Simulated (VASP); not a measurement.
Write the native input for VASP 6.6.1 that does the following.

```yaml
Task: single point
Functional: LDA
Potentials_or_basis: VASP PAW LDA potentials, release 64 (N, P, In_d)
Cutoff: 600 eV
k_mesh: 6 × 6 × 4
Occupations: fermi-dirac, width 0.02 eV
Spin: no spin polarisation
Dipole_correction: no
Further_INCAR_settings: ALGO = Normal; EDIFF = 1e-06; NBANDS = 26
```

The structure of In2PN lies in POSCAR:

```
In2PN
1.0
    3.8418300296      0.0000000000      0.0000000000
   -1.9209150148      3.3271224026      0.0000000000
    0.0000000000      0.0000000000      6.3756418297
N P In
1 1 2
Direct
    0.6666666667      0.3333333333      0.0017448152
    0.3333333333      0.6666666667      0.4937265299
    0.6666666667      0.3333333333      0.6612262903
    0.3333333333      0.6666666667      0.0933023646
```

These files were run (other wordings do the same):

INCAR

```
SYSTEM = In2PN
  PREC = Accurate
  ENCUT = 600
  EDIFF = 1E-6
  ISMEAR = -1
  SIGMA = 0.02
  LREAL = .False.
  LASPH = .True.
  NELM = 120
  ALGO = Normal
  ISIF = 2
  LWAVE = .False.
  LCHARG = .True.
  LELF = .True.
  LVHAR = .True.
  NBANDS = 26
  GGA_COMPAT = .False.
```

KPOINTS

```
regular mesh
0
Gamma
  6 6 4
  0 0 0
```

Potentials or basis: VASP PAW LDA potentials, release 64 (N, P, In_d).

The run is started by

```console
$ cat potpaw_LDA.64/N/POTCAR potpaw_LDA.64/P/POTCAR potpaw_LDA.64/In_d/POTCAR > POTCAR
$ mpirun -np 1 vasp_std > vasp.out
```

Results of the run:

```yaml
Pressure: -3.3 GPa
Largest_force: 0.097 eV/Å
Band_gap_on_the_k_mesh: zero (bands 18 and 19 overlap by 0.06 eV)
```

Caveat: the cell stands under tension; semilocal functionals underestimate gaps, and a narrow one can read as zero; spin-orbit coupling is left out, which moves the levels of the heavy elements.

Wall time 2 min on 1 thread of Intel(R) Xeon(R) Processor (Emerald Rapids), on a shared host, peak memory 0.22 GiB.
